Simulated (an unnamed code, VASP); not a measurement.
# BaZrO3 in VASP and in the unnamed code

```
Ba Zr O
1.0
     4.21928    0.00000    0.00000
     0.00000    4.21928    0.00000
     0.00000    0.00000    4.13601
Ba Zr O
1 1 3
Direct
  0.00000 0.00000 0.00000
  0.50000 0.50000 0.50000
  0.00000 0.50000 0.50000
  0.50000 0.00000 0.50000
  0.50000 0.50000 0.00000
```

Alike in both runs: task single point; functional PBE; k mesh 6 × 6 × 6; occupations gaussian, width 0.05 eV; no spin polarisation.

|  | VASP | unnamed code |
| --- | --- | --- |
| version | VASP 6.6.1 | unnamed code |
| potentials or method | VASP PAW PBE potentials, release 64 (Ba_sv, Zr_sv, O_h), cutoff 1340 eV | plane waves, PAW |
| valence electrons in the cell | 40 | 40 |

|  | VASP | unnamed code | unnamed code less VASP |
| --- | --- | --- | --- |
| pressure (GPa) | 5.1 | 4.2 | -0.97 |
| traceless stress, the component that is largest in VASP (GPa) | 3.36 | 3.24 | -0.114 |

Spin-orbit coupling is off throughout.
